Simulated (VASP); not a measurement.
# GeW (F-43m) in VASP: single point with PBE

Aim: the single point of GeW with PBE.

Program: VASP 6.6.1. These are calculated values, not measurements. Logs are shortened: lines on timing, memory, paths and dates and some standing lists are left out, and cuts for length are marked.

### 1 The cell of the first run

The structure is cubic, space group F-43m (No. 216). Conventional cell: a = 5.723 Å, b = 5.723 Å, c = 5.723 Å, α = 90.00°, β = 90.00°, γ = 90.00°. Ge (site symmetry -43m) has 4 W at 2.48 Å within 3.3 Å. Within 3.3 Å of W (site symmetry -43m) lie 4 Ge at 2.48 Å.

The cell was generated, and may not be a known phase.

### 2 Single point, PBE

INCAR reads:

```
SYSTEM = GeW
ALGO     = Normal         ! electronic algorithm
EDIFF    = 1E-6           ! SCF threshold, eV
ENCUT    = 500            ! plane-wave cutoff, eV
GGA      = PE             ! functional
GGA_COMPAT= .FALSE.      
ISIF     = 2              ! what is computed and relaxed
ISMEAR   = 0              ! smearing method
LASPH    = .TRUE.         ! aspherical terms in the spheres
LCHARG   = .FALSE.        ! write CHGCAR
LREAL    = .FALSE.        ! projectors in reciprocal space
LWAVE    = .FALSE.        ! write WAVECAR
NBANDS   = 21             ! bands
NELM     = 120            ! most SCF steps
PREC     = Accurate       ! precision mode
SIGMA    = 0.2            ! smearing width, eV
```

KPOINTS reads:

```
k-points
0
G
  6 6 6
  0 0 0
```

POSCAR reads:

```
GeW
1.0
    0.0000000000      2.8614467038      2.8614467038
    2.8614467038      0.0000000000      2.8614467038
    2.8614467038      2.8614467038      0.0000000000
Ge W
1 1
Direct
    0.0000000000      0.0000000000      0.0000000000
    0.7500000000      0.7500000000      0.7500000000
```

Potentials or basis: VASP PAW PBE potentials, release 64 (Ge_d, W_sv).

Launch:

```
cat potpaw_PBE.64/Ge_d/POTCAR potpaw_PBE.64/W_sv/POTCAR > POTCAR
mpirun -np 1 vasp_std > vasp.out
```

OUTCAR:

```text
SYSTEM = GeW
   EDIFF = 1E-6
   ENCUT = 500
   GGA = PE
   ISIF = 2
   ISMEAR = 0
   LASPH = .TRUE.
   LREAL = .FALSE.
   NELM = 120
   PREC = Accurate

 ion  position               nearest neighbor table
   1  0.000  0.000  0.000-   2 2.48   2 2.48   2 2.48   2 2.48
   2  0.750  0.750  0.750-   1 2.48   1 2.48   1 2.48   1 2.48

  LATTYP: Found a face centered cubic cell.
 ALAT       =     5.7228934076

  Lattice vectors:

 A1 = (   0.0000000000,   2.8614467038,   2.8614467038)
 A2 = (   2.8614467038,   0.0000000000,   2.8614467038)
 A3 = (   2.8614467038,   2.8614467038,   0.0000000000)

Analysis of symmetry for initial positions (statically):
=====================================================================
 Subroutine PRICEL returns:
 Original cell was already a primitive cell.

 Routine SETGRP: Setting up the symmetry group for a
 face centered cubic supercell.

 Subroutine GETGRP returns: Found 24 space group operations
 (whereof 24 operations were pure point group operations)
 out of a pool of 48 trial point group operations.

The static configuration has the point symmetry T_d .

Analysis of symmetry for dynamics (positions and initial velocities):
=====================================================================
 Subroutine PRICEL returns:
 Original cell was already a primitive cell.

 Routine SETGRP: Setting up the symmetry group for a
 face centered cubic supercell.

 Subroutine GETGRP returns: Found 24 space group operations
 (whereof 24 operations were pure point group operations)
 out of a pool of 48 trial point group operations.

The dynamic configuration has the point symmetry T_d .

 Subroutine INISYM returns: Found 24 space group operations
 (whereof 24 operations are pure point group operations),
 and found     1 'primitive' translations

----------------------------------------------------------------------------------------

                                     Primitive cell

  volume of cell :      46.8583

  direct lattice vectors                    reciprocal lattice vectors
     0.000000000  2.861446704  2.861446704    -0.174736786  0.174736786  0.174736786
     2.861446704  0.000000000  2.861446704     0.174736786 -0.174736786  0.174736786
     2.861446704  2.861446704  0.000000000     0.174736786  0.174736786 -0.174736786

  length of vectors
     4.046696737  4.046696737  4.046696737     0.302652991  0.302652991  0.302652991
[... 67 lines left out ...]
   LNONCOLLINEAR =      F non collinear calculations
   LSORBIT =      F    spin-orbit coupling
   LASPH  =      T    aspherical Exc in radial PAW
   ENCUT  =  500.0 eV  36.75 Ry    6.06 a.u.   7.38  7.38  7.38*2*pi/ulx,y,z
   NELM   =    120;   NELMIN=  2; NELMDL= -5     # of ELM steps
   EDIFF  = 0.1E-05   stopping-criterion for ELM
   LREAL  =      F    real-space projection
   EDIFFG = 0.1E-04   stopping-criterion for IOM
   NSW    =      0    number of steps for IOM
   IBRION =     -1    ionic relax: 0-MD 1-quasi-New 2-CG
   NFREE  =      0    steps in history (QN), initial steepest desc. (CG)
   ISIF   =      2    stress and relaxation
   ISYM   =      2    0-nonsym 1-usesym 2-fastsym
   POTIM  = 0.5000    time-step for ionic-motion
   TEBEG  =    0.0;   TEEND  =   0.0 temperature during run
   PSTRESS=    0.0 pullay stress
   NELECT =      28.0000    total number of electrons
   NUPDOWN=      -1.0000    fix difference up-down
   EMIN   =  10.00;   EMAX   =-10.00  energy-range for DOS
   EFERMI =   0.00;   METHOD = LEGACY
   ISMEAR =     0;   SIGMA  =   0.20  broadening in eV -4-tet -1-fermi 0-gaus
   EFERMI_NEDOS =   21; number of points for ismear=-14 and -15
   IALGO  =     38    algorithm
   IMIX   =      4    mixing-type and parameters
     AMIX     =   0.40;   BMIX     =  1.00
     AMIX_MAG =   1.60;   BMIX_MAG =  1.00
  volume/ion in A,a.u.               =      23.43       158.11
  Fermi-wavevector in a.u.,A,eV,Ry     =   1.378897  2.605738 25.869534  1.901357
  Thomas-Fermi vector in A             =   2.503916
   LORBIT       =      0    0 simple, 1 ext, 2 COOP (PROOUT), +10 PAW based schemes
   GGA     = PE    functional components
   LHFCALC =     F    Hartree Fock is set to
   AEXX    =    0.0000 exact exchange contribution
   IVDW    =     0    specifies the selected vdW correction
   LEPSILON=     F    determine dielectric tensor
   LRPA    =     F    only Hartree local field effects (RPA)
 non-spin polarized calculation
 Gauss-broadening in eV      SIGMA  =   0.20
  energy-cutoff  :      500.00
  volume of cell :       46.86
 maximum number of plane-waves:      1243
 NGX is ok and might be reduce to    30
   NGX = 15   NGY = 15   NGZ = 15

 number of electron      27.9999997 magnetization

 Free energy of the ion-electron system (eV)
  ---------------------------------------------------
  ext. energy  EPLUGINS =         0.00000000
  ---------------------------------------------------
  free energy    TOTEN  =       -14.23993985 eV

  energy without entropy =      -14.17944138  energy(sigma->0) =      -14.20969061

 E-fermi :   5.0484     XC(G=0): -10.5248

 val. band max:        5.0096277054   @ k =   0.0000   0.0000   0.0000
 cond. band min:       5.0545824057   @ k =  -0.3333   0.3333   0.0000
 fundamental gap:      0.0449547003
 Fermi energy:         5.0483642788

 k-point     1 :       0.0000    0.0000    0.0000
  band No.  band energies     occupation
      1     -69.1064      2.00000
      2     -33.3130      2.00000
      3     -33.3130      2.00000
      4     -33.3130      2.00000
      5     -18.5402      2.00000
      6     -18.5402      2.00000
[... 373 lines left out ...]
     20      13.9536      0.00000
     21      15.9122      0.00000

------------------------ aborting loop because EDIFF is reached ----------------------------------------

  FORCE on cell =-STRESS in cart. coord.  units (eV):
  Direction    XX          YY          ZZ          XY          YZ          ZX
  --------------------------------------------------------------------------------------
  -------------------------------------------------------------------------------------
  Total       -0.2185308     -0.2185308     -0.2185308     -0.0000000     -0.0000000      0.0000000
  in kB       -7.4719895     -7.4719895     -7.4719895     -0.0000000     -0.0000000      0.0000000
  external PRESSURE =      -7.4719895 kB  Pullay stress =       0.0000000 kB

 VOLUME and BASIS-vectors are now :
 -----------------------------------------------------------------------------
  energy-cutoff  :      500.00
  volume of cell :       46.86
      direct lattice vectors                 reciprocal lattice vectors
     0.000000000  2.861446704  2.861446704    -0.174736786  0.174736786  0.174736786
     2.861446704  0.000000000  2.861446704     0.174736786 -0.174736786  0.174736786
     2.861446704  2.861446704  0.000000000     0.174736786  0.174736786 -0.174736786

 POSITION                                       TOTAL-FORCE (eV/Angst)
 -----------------------------------------------------------------------------------
      0.00000      0.00000      0.00000        -0.000000     -0.000000     -0.000000
      4.29217      4.29217      4.29217         0.000000      0.000000      0.000000
 -----------------------------------------------------------------------------------
    total drift:                               -0.000002     -0.000002     -0.000002

  FREE ENERGIE OF THE ION-ELECTRON SYSTEM (eV)
  ---------------------------------------------------
  free  energy   TOTEN  =       -14.2399398451 eV

  energy  without entropy=      -14.1794413843  energy(sigma->0) =      -14.20969061
```

OSZICAR:

```text
N       E                     dE             d eps       ncg     rms          rms(c)
DAV:   1     0.253175737018E+03    0.25318E+03   -0.15616E+04   784   0.280E+03
DAV:   2     0.835704384359E+01   -0.24482E+03   -0.23703E+03   702   0.667E+02
DAV:   3    -0.146701720603E+02   -0.23027E+02   -0.22676E+02   767   0.129E+02
DAV:   4    -0.153639329621E+02   -0.69376E+00   -0.69167E+00   762   0.235E+01
DAV:   5    -0.153759691949E+02   -0.12036E-01   -0.12034E-01   804   0.368E+00    0.136E+01
DAV:   6    -0.142718342882E+02    0.11041E+01   -0.35122E+00   894   0.147E+01    0.276E+00
DAV:   7    -0.142488754248E+02    0.22959E-01   -0.15385E-01   805   0.454E+00    0.206E+00
DAV:   8    -0.142403106106E+02    0.85648E-02   -0.26247E-02   934   0.225E+00    0.160E-01
DAV:   9    -0.142398990020E+02    0.41161E-03   -0.22164E-03   813   0.686E-01    0.648E-02
DAV:  10    -0.142399336633E+02   -0.34661E-04   -0.22672E-04   909   0.196E-01    0.188E-02
DAV:  11    -0.142399389297E+02   -0.52664E-05   -0.38941E-05   894   0.798E-02    0.132E-02
DAV:  12    -0.142399398451E+02   -0.91533E-06   -0.31095E-06   609   0.132E-02
   1 F= -.14239940E+02 E0= -.14209691E+02  d E =-.604985E-01
```

stdout:

```text
POSCAR found type information on POSCAR GeW
 POSCAR found :  2 types and       2 ions
 scaLAPACK will be used
 LDA part: xc-table for (Slater+PW92), standard interpolation
 POSCAR, INCAR and KPOINTS ok, starting setup
 FFT: planning ... GRIDC
 FFT: planning ... GRID_SOFT
 FFT: planning ... GRID
 WAVECAR not read
 entering main loop
```

Run time: 15 s. Hardware: 1 thread of AMD EPYC 7R13 (Zen 3), shared host; peak memory 0.14 GiB.

Results:

```
Free energy            : -14.2399 eV
Pressure               : -0.7 GPa
Band gap on the k mesh : zero (bands 14 and 15 overlap by 0.45 eV)
```

Caveat: spin-orbit coupling is left out, which moves the levels of the heavy elements.

The gap in the log of VASP goes by the Fermi energy; the results here count the filled bands.